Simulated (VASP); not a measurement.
# InSe2: single point with PBE

The system is InSe2.

```
In Se
1.0
     3.73190    0.00000    0.00000
     0.00000    3.73190    0.00000
     0.00000    0.00000    9.34323
In Se
2 4
Direct
  0.00000 0.50000 0.70359
  0.50000 0.00000 0.29641
  0.00000 0.50000 0.36579
  0.50000 0.00000 0.63421
  0.00000 0.00000 0.00000
  0.50000 0.50000 0.00000
```

This cell differs from its parent crystal: strain -0.040 along x and y, -0.040 along z.

- Program: VASP 6.6.1
- Task: single point
- Functional: PBE
- Potentials or basis: VASP PAW PBE potentials, release 64 (In_d, Se)
- Cutoff: 520 eV
- k mesh: 12 × 12 × 6
- Occupations: gaussian, width 0.15 eV
- Spin: no spin polarisation

```json
{
  "Pressure": "9.2 GPa",
  "Largest force": "0.346 eV/Å",
  "Band gap on the k mesh": "zero (bands 25 and 26 overlap by 2.58 eV)"
}
```

Forces in eV/Å, atoms in the order of the input:
```
In   0.000  0.000  0.346
In   0.000  0.000 -0.346
Se   0.000  0.000  0.157
Se   0.000  0.000 -0.157
Se   0.000  0.000  0.000
Se   0.000  0.000  0.000
```

Stress tensor (GPa, compression positive):
```
11.49  0.00  0.00
 0.00 11.49  0.00
 0.00  0.00  4.59
```

Levels at points of the mesh, in eV from the Fermi level:
| k point | band 23 | band 24 | band 25 | band 26 | band 27 | band 28 |
| --- | --- | --- | --- | --- | --- | --- |
| (0.00, 0.00, 0.00) | -2.01 | -1.66 | 0.36 | 0.63 | 3.12 | 3.50 |
| (0.50, 0.00, 0.00) | -1.25 | -1.25 | -1.03 | -1.03 | 2.07 | 2.07 |
| (0.50, 0.50, 0.00) | -1.73 | -1.73 | -1.18 | -1.18 | 2.54 | 2.54 |
| (0.00, 0.00, 0.50) | -1.94 | -0.81 | 0.36 | 0.65 | 2.04 | 3.30 |
| (0.50, 0.00, 0.50) | -1.11 | -1.11 | -1.05 | -1.05 | 1.28 | 1.28 |
| (0.50, 0.50, 0.50) | -2.00 | -2.00 | -1.66 | -1.66 | 3.55 | 3.55 |

Run time: 8.2 min on 1 thread of AMD EPYC 7R13 Processor (Zen 3), with other jobs on the host, peak memory 0.46 GiB.

Caveat: the cell differs from its parent crystal (strain -0.040 along x and y, -0.040 along z); the stress differs along the axes, from 5 to 11 GPa; spin-orbit coupling is left out, which moves the levels of the heavy elements.
